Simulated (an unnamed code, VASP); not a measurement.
**One calculation of HfSi3W, two programs**

```
Hf Si W
1.0
     4.21162    0.00000    0.00000
    -2.10581    3.64737    0.00000
     0.00000    0.00000    6.64595
Hf Si W
1 3 1
Direct
  0.33333 0.66667 0.77965
  0.00000 0.00000 0.00449
  0.33333 0.66667 0.36494
  0.66667 0.33333 0.62586
  0.66667 0.33333 0.22507
```

Change from the starting cell: species swapped into the Mg3BiSb type (P3m1, No. 156).

Alike in both runs: task relaxation of cell and atoms; functional PBE; k mesh 5 × 5 × 3; occupations gaussian, width 0.2 eV; no spin polarisation.

|  | VASP | unnamed code |
| --- | --- | --- |
| version | VASP 6.6.1 | unnamed code |
| potentials or method | VASP PAW PBE potentials, release 64 (Hf_pv, Si, W_sv), cutoff 500 eV | scalar-relativistic, plane waves, PAW |
| valence electrons in the cell | 36 | 52 |

|  | VASP | unnamed code | unnamed code less VASP |
| --- | --- | --- | --- |
| gap on the k mesh at the Fermi level, each at its own relaxed structure (eV) | none | none | - |
| relaxed volume (Å³/atom) | 17.04 | 17.11 | +0.072 |
| relaxed length of the cell vector where the two differ most in proportion (Å) | 6.971 | 6.985 | +0.0138 |

A gap of «none» marks a metal or a gap that the smearing closes. VASP's potentials hold 36 valence electrons a cell and the unnamed code's 52, so a difference there can come from the potentials and not from the codes.

Neither program's run includes spin-orbit coupling. Noted on VASP's run: the volume moved by over 15 %.

Run times:

- unnamed code: 34 s of wall time on 1 thread of an Intel Xeon Platinum 8259CL (Skylake/Cascade Lake), started by `dft run input.yaml --threads 1 --pin off --max-ram 2560MiB --backend cpu --events-out ev --progress --plain --runs-dir out`.

Each time is that of a single run on a host shared with other jobs, which can slow it. The unnamed code's time covers its whole relaxation, of 7 steps. The unnamed code was a development build. These times show the scale of the cost.
